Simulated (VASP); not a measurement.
# YAgPt (P1) in VASP: a series of runs

The runs below take YAgPt through single point, with PBEsol.

All numbers are computed with VASP 6.6.1; they aren't measurements. Logs are shortened: lines on timing, memory, paths and dates and some standing lists are left out, and cuts for length are marked.

## 1. The cell of the first run

The typed cell holds 9 atoms: a = 6.678 Å, b = 6.678 Å, c = 3.607 Å, α = 90.00°, β = 90.00°, γ = 60.00°.

## 2. Single point, PBEsol

INCAR

```
SYSTEM = YAgPt
PREC = Accurate
ENCUT = 520
EDIFF = 1E-6
ISMEAR = 0
SIGMA = 0.1
LREAL = .False.
LASPH = .True.
NELM = 80
ALGO = Normal
ISIF = 2
LWAVE = .False.
LCHARG = .False.
GGA = PS
NBANDS = 58
```

KPOINTS

```
regular mesh
0
Gamma
  2 2 4
  0 0 0
```

POSCAR

```
YAgPt
1.0
    3.3388530000      5.7830630000      0.0000000000
   -3.3388530000      5.7830630000      0.0000000000
    0.0000000000      0.0000000000      3.6068850000
Y Ag Pt
3 3 3
Direct
    0.5940545840      0.4090491345      0.4994683778
    0.4091474399     -0.0069214915      0.4891738994
   -0.0014119578      0.5936992975      0.4909846031
    0.3327823256      0.3374471012     -0.0021087448
    0.6601782878      0.6647379374     -0.0023968050
    0.0022200255      0.0034563782      0.4952467295
    0.2513695147      0.7439542437      0.0044625764
    0.7479003852      0.0057329403     -0.0012376330
    0.0043185961      0.2487785948      0.0000870557
```

Potentials or basis: VASP PAW PBE potentials, release 64 (Y_sv, Ag, Pt).

Run with:

```console
> cat potpaw_PBE.64/Y_sv/POTCAR potpaw_PBE.64/Ag/POTCAR potpaw_PBE.64/Pt/POTCAR > POTCAR
> mpirun -np 1 vasp_std > vasp.out
```

OUTCAR:

```text
SYSTEM = YAgPt
   PREC = Accurate
   ENCUT = 520
   EDIFF = 1E-6
   ISMEAR = 0
   LREAL = .False.
   LASPH = .True.
   NELM = 80
   ISIF = 2
   GGA = PS

 ion  position               nearest neighbor table
   1  0.594  0.409  0.499-   5 2.66   5 2.67   4 2.71   4 2.72   6 2.72   7 2.88   7 2.90   8 2.96
                             8 2.97   9 2.99   9 3.00   2 3.45   3 3.49   3 3.53   2 3.56   6 3.96
   2  0.409  0.993  0.489-   5 2.66   6 2.68   5 2.70   4 2.74   4 2.78   8 2.91   7 2.95   8 2.95
                             9 2.95   9 3.00   7 3.01   1 3.45   3 3.48   3 3.55   1 3.56
   3  0.999  0.594  0.491-   4 2.69   5 2.73   4 2.73   6 2.75   5 2.76   9 2.89   9 2.93   7 2.94
                             8 2.99   7 3.00   8 3.02   2 3.48   1 3.49   1 3.53   2 3.55   6 3.93
   4  0.333  0.337  0.998-   7 2.49   8 2.54   9 2.54   3 2.69   1 2.71   1 2.72   3 2.73   2 2.74
                             2 2.78
   5  0.660  0.665  0.998-   7 2.51   9 2.57   8 2.62   2 2.66   1 2.66   1 2.67   2 2.70   3 2.73
                             3 2.76
   6  0.002  0.003  0.495-   9 2.43   7 2.45   9 2.45   8 2.46   8 2.48   7 2.50   2 2.68   1 2.72
                             3 2.75   3 3.93   1 3.96
   7  0.251  0.744  0.004-   6 2.45   4 2.49   6 2.50   5 2.51   1 2.88   1 2.90   8 2.91   9 2.92
                             3 2.94   2 2.95   3 3.00   2 3.01
   8  0.748  0.006  0.999-   6 2.46   6 2.48   4 2.54   5 2.62   9 2.89   2 2.91   7 2.91   2 2.95
                             1 2.96   1 2.97   3 2.99   3 3.02
   9  0.004  0.249  0.000-   6 2.43   6 2.45   4 2.54   5 2.57   8 2.89   3 2.89   7 2.92   3 2.93
                             2 2.95   1 2.99   1 3.00   2 3.00

  LATTYP: Found a hexagonal cell.
 ALAT       =     6.6777059697
 C/A-ratio  =     0.5401383374

  Lattice vectors:

 A1 = (   3.3388530000,  -5.7830630000,   0.0000000000)
 A2 = (   3.3388530000,   5.7830630000,   0.0000000000)
 A3 = (   0.0000000000,   0.0000000000,   3.6068850000)

Analysis of symmetry for initial positions (statically):
=====================================================================
 Subroutine PRICEL returns:
 Original cell was already a primitive cell.

 Routine SETGRP: Setting up the symmetry group for a
 hexagonal supercell.

 Subroutine GETGRP returns: Found  1 space group operations
 (whereof  1 operations were pure point group operations)
 out of a pool of 24 trial point group operations.

The static configuration has the point symmetry C_1 .

Analysis of symmetry for dynamics (positions and initial velocities):
=====================================================================
 Subroutine PRICEL returns:
 Original cell was already a primitive cell.

 Routine SETGRP: Setting up the symmetry group for a
 hexagonal supercell.

 Subroutine GETGRP returns: Found  1 space group operations
 (whereof  1 operations were pure point group operations)
 out of a pool of 24 trial point group operations.

The dynamic configuration has the point symmetry C_1 .

 Subroutine INISYM returns: Found  1 space group operations
 (whereof  1 operations are pure point group operations),
 and found     1 'primitive' translations

----------------------------------------------------------------------------------------

                                     Primitive cell

  volume of cell :     139.2892

  direct lattice vectors                    reciprocal lattice vectors
     3.338853000  5.783063000  0.000000000     0.149752026  0.086459373  0.000000000
    -3.338853000  5.783063000  0.000000000    -0.149752026  0.086459373  0.000000000
     0.000000000  0.000000000  3.606885000     0.000000000  0.000000000  0.277247542

  length of vectors
     6.677705970  6.677705970  3.606885000     0.172918745  0.172918745  0.277247542

  position of ions in fractional coordinates (direct lattice)
     0.594054584  0.409049135  0.499468378
     0.409147440  0.993078508  0.489173899
     0.998588042  0.593699298  0.490984603
     0.332782326  0.337447101  0.997891255
     0.660178288  0.664737937  0.997603195
     0.002220026  0.003456378  0.495246730
     0.251369515  0.743954244  0.004462576
     0.747900385  0.005732940  0.998762367
     0.004318596  0.248778595  0.000087056

  ion indices of the primitive-cell ions
   primitive index   ion index
                 1           1
                 2           2
                 3           3
                 4           4
                 5           5
                 6           6
                 7           7
                 8           8
                 9           9

----------------------------------------------------------------------------------------

 KPOINTS: regular mesh

Automatic generation of k-mesh.
 Grid dimensions read from file:
 generate k-points for:    2    2    4

 Generating k-lattice:

  Cartesian coordinates                     Fractional coordinates (reciprocal lattice)
     0.074876013  0.043229686  0.000000000     0.500000000  0.000000000  0.000000000
    -0.074876013  0.043229686  0.000000000     0.000000000  0.500000000  0.000000000
     0.000000000  0.000000000  0.069311885     0.000000000  0.000000000  0.250000000

  Length of vectors
     0.086459372  0.086459372  0.069311885

  Shift w.r.t. Gamma in fractional coordinates (k-lattice)
     0.000000000  0.000000000  0.000000000

 Subroutine IBZKPT returns following result:
 ===========================================

 Found     12 irreducible k-points:

 Following reciprocal coordinates:
            Coordinates               Weight
  0.000000  0.000000  0.000000      1.000000
  0.500000  0.000000  0.000000      1.000000
  0.500000  0.500000  0.000000      1.000000
  0.000000  0.500000  0.000000      1.000000
  0.000000  0.000000  0.250000      2.000000
  0.500000  0.000000  0.250000      2.000000
  0.500000  0.500000  0.250000      2.000000
  0.000000  0.500000  0.250000      2.000000
  0.000000  0.000000  0.500000      1.000000
  0.500000  0.000000  0.500000      1.000000
  0.500000  0.500000  0.500000      1.000000
  0.000000  0.500000  0.500000      1.000000
   k-points           NKPTS =     12   k-points in BZ     NKDIM =     12   number of bands    NBANDS=     58
   number of dos      NEDOS =    301   number of ions     NIONS =      9
   total plane-waves  NPLWV =  70000
   dimension x,y,z NGX =    50 NGY =   50 NGZ =   28
   dimension x,y,z NGXF=   100 NGYF=  100 NGZF=   56
   ions per type =               3   3   3
   NGX,Y,Z   is equivalent  to a cutoff of  12.45, 12.45, 12.91 a.u.
   NGXF,Y,Z  is equivalent  to a cutoff of  24.90, 24.90, 25.81 a.u.
 SYSTEM =  YAgPt
   PREC   = accura    normal or accurate (medium, high low for compatibility)
   ISTART =      0    job   : 0-new  1-cont  2-samecut
   ICHARG =      2    charge: 1-file 2-atom 10-const
   ISPIN  =      1    spin polarized calculation?
   LNONCOLLINEAR =      F non collinear calculations
   LSORBIT =      F    spin-orbit coupling
   LASPH  =      T    aspherical Exc in radial PAW
   ENCUT  =  520.0 eV  38.22 Ry    6.18 a.u.  12.42 12.42  6.71*2*pi/ulx,y,z
   NELM   =     80;   NELMIN=  2; NELMDL= -5     # of ELM steps
   EDIFF  = 0.1E-05   stopping-criterion for ELM
   LREAL  =      F    real-space projection
   EDIFFG = 0.1E-04   stopping-criterion for IOM
   NSW    =      0    number of steps for IOM
   IBRION =     -1    ionic relax: 0-MD 1-quasi-New 2-CG
   NFREE  =      0    steps in history (QN), initial steepest desc. (CG)
   ISIF   =      2    stress and relaxation
   ISYM   =      2    0-nonsym 1-usesym 2-fastsym
   POTIM  = 0.5000    time-step for ionic-motion
   TEBEG  =    0.0;   TEEND  =   0.0 temperature during run
   PSTRESS=    0.0 pullay stress
   NELECT =      96.0000    total number of electrons
   NUPDOWN=      -1.0000    fix difference up-down
   EMIN   =  10.00;   EMAX   =-10.00  energy-range for DOS
   EFERMI =   0.00;   METHOD = LEGACY
   ISMEAR =     0;   SIGMA  =   0.10  broadening in eV -4-tet -1-fermi 0-gaus
   EFERMI_NEDOS =   21; number of points for ismear=-14 and -15
   IALGO  =     38    algorithm
   IMIX   =      4    mixing-type and parameters
     AMIX     =   0.40;   BMIX     =  1.00
     AMIX_MAG =   1.60;   BMIX_MAG =  1.00
  volume/ion in A,a.u.               =      15.48       104.44
  Fermi-wavevector in a.u.,A,eV,Ry     =   1.446081  2.732698 28.451842  2.091151
  Thomas-Fermi vector in A             =   2.564190
   LORBIT       =      0    0 simple, 1 ext, 2 COOP (PROOUT), +10 PAW based schemes
   GGA     = PS    functional components
   LHFCALC =     F    Hartree Fock is set to
   AEXX    =    0.0000 exact exchange contribution
   IVDW    =     0    specifies the selected vdW correction
   LEPSILON=     F    determine dielectric tensor
   LRPA    =     F    only Hartree local field effects (RPA)
 non-spin polarized calculation
 Gauss-broadening in eV      SIGMA  =   0.10
  energy-cutoff  :      520.00
  volume of cell :      139.29
 maximum number of plane-waves:      3794
 NGX is ok and might be reduce to    50
   NGX = 25   NGY = 25   NGZ = 13

 number of electron      96.0000002 magnetization

 Free energy of the ion-electron system (eV)
  ---------------------------------------------------
  ext. energy  EPLUGINS =         0.00000000
  ---------------------------------------------------
  free energy    TOTEN  =       -51.39463878 eV

  energy without entropy =      -51.32901198  energy(sigma->0) =      -51.36182538

 E-fermi :  10.1943     XC(G=0): -13.1100

 val. band max:       10.1888111862   @ k =   0.0000   0.5000   0.2500
 cond. band min:      10.1956781211   @ k =   0.0000   0.5000   0.5000
 fundamental gap:      0.0068669349
 Fermi energy:        10.1942839521

 k-point     1 :       0.0000    0.0000    0.0000
  band No.  band energies     occupation
      1     -31.7712      2.00000
      2     -31.7213      2.00000
      3     -31.7019      2.00000
      4     -12.3947      2.00000
      5     -12.1326      2.00000
      6     -12.1217      2.00000
[... 50 lines left out ...]
     57      14.0747      0.00000
     58      14.1493      0.00000

 k-point     2 :       0.5000    0.0000    0.0000
  band No.  band energies     occupation
      1     -31.7483      2.00000
      2     -31.7409      2.00000
      3     -31.7051      2.00000
      4     -12.3165      2.00000
      5     -12.1412      2.00000
      6     -12.0394      2.00000
[... 50 lines left out ...]
     57      12.9724      0.00000
     58      14.9864      0.00000

 k-point     3 :       0.5000    0.5000    0.0000
  band No.  band energies     occupation
      1     -31.7569      2.00000
      2     -31.7235      2.00000
      3     -31.7140      2.00000
      4     -12.3183      2.00000
      5     -12.1237      2.00000
      6     -12.0429      2.00000
[... 484 lines left out ...]
      3     -31.6909      2.00000
      4     -12.2519      2.00000
      5     -12.2307      2.00000
      6     -12.2237      2.00000
[... 50 lines left out ...]
     57      14.2432      0.00000
     58      14.9112      0.00000

 k-point    12 :       0.0000    0.5000    0.5000
  band No.  band energies     occupation
      1     -31.7251      2.00000
      2     -31.7135      2.00000
      3     -31.6845      2.00000
      4     -12.2604      2.00000
      5     -12.2221      2.00000
      6     -12.2143      2.00000
[... 50 lines left out ...]
     57      14.3211      0.00000
     58      14.9886      0.00000

------------------------ aborting loop because EDIFF is reached ----------------------------------------

  FORCE on cell =-STRESS in cart. coord.  units (eV):
  Direction    XX          YY          ZZ          XY          YZ          ZX
  --------------------------------------------------------------------------------------
  -------------------------------------------------------------------------------------
  Total       45.6660876     45.6060867     47.2726896      0.1308876     -0.1160609     -0.6045649
  in kB      525.2751730    524.5850109    543.7551473      1.5055379     -1.3349928     -6.9540215
  external PRESSURE =     531.2051104 kB  Pullay stress =       0.0000000 kB

 VOLUME and BASIS-vectors are now :
 -----------------------------------------------------------------------------
  energy-cutoff  :      520.00
  volume of cell :      139.29
      direct lattice vectors                 reciprocal lattice vectors
     3.338853000  5.783063000  0.000000000     0.149752026  0.086459373  0.000000000
    -3.338853000  5.783063000  0.000000000    -0.149752026  0.086459373  0.000000000
     0.000000000  0.000000000  3.606885000     0.000000000  0.000000000  0.277247542

 POSITION                                       TOTAL-FORCE (eV/Angst)
 -----------------------------------------------------------------------------------
      0.61771      5.80101      1.80152         0.382090     -0.468363      0.039342
     -1.94966      8.10916      1.76439        -0.537543      0.574762      0.352339
      1.35186      9.20830      1.77093        -0.265226      0.109161      0.300434
     -0.01558      3.87598      3.59928         0.570579     -0.669986     -0.222970
     -0.01522      7.66207      3.59824         0.490310      1.184905     -0.230465
     -0.00413      0.03283      1.78630         0.270519     -0.621098      0.834164
     -1.64467      5.75602      0.01610         0.009234      0.100608     -0.522592
      2.47799      4.35831      3.60242        -0.050340     -1.394844     -0.216272
     -0.81622      1.46368      0.00031        -0.869622      1.184856     -0.333980
 -----------------------------------------------------------------------------------
    total drift:                               -0.000028     -0.000053      0.000080

  FREE ENERGIE OF THE ION-ELECTRON SYSTEM (eV)
  ---------------------------------------------------
  free  energy   TOTEN  =       -51.3946387819 eV

  energy  without entropy=      -51.3290119811  energy(sigma->0) =      -51.36182538
```

Run time: 100 s. Hardware: 1 thread of AMD EPYC 7R43 (Zen 3), shared host; peak memory 0.27 GiB.

Results:

| Quantity | Value |
| --- | --- |
| Free energy | -51.3946 eV |
| Pressure | 53.1 GPa |
| Largest force | 1.507 eV/Å |
| Band gap on the k mesh | zero (bands 48 and 49 overlap by 1.35 eV) |

Forces in eV/Å, atoms in the order of the input:
```
Y    0.382 -0.468  0.039
Y   -0.538  0.575  0.352
Y   -0.265  0.109  0.300
Ag   0.571 -0.670 -0.223
Ag   0.490  1.185 -0.230
Ag   0.271 -0.621  0.834
Pt   0.009  0.101 -0.523
Pt  -0.050 -1.395 -0.216
Pt  -0.870  1.185 -0.334
```

Caveat: the k points lie up to 0.54 Å⁻¹ apart, too coarse for converged energies and pressures of a metal; the PAW data sets were made with another functional, which shifts forces and pressure a little; spin-orbit coupling is left out, which moves the levels of the heavy elements.

(Part 1 of 2 ends here.)
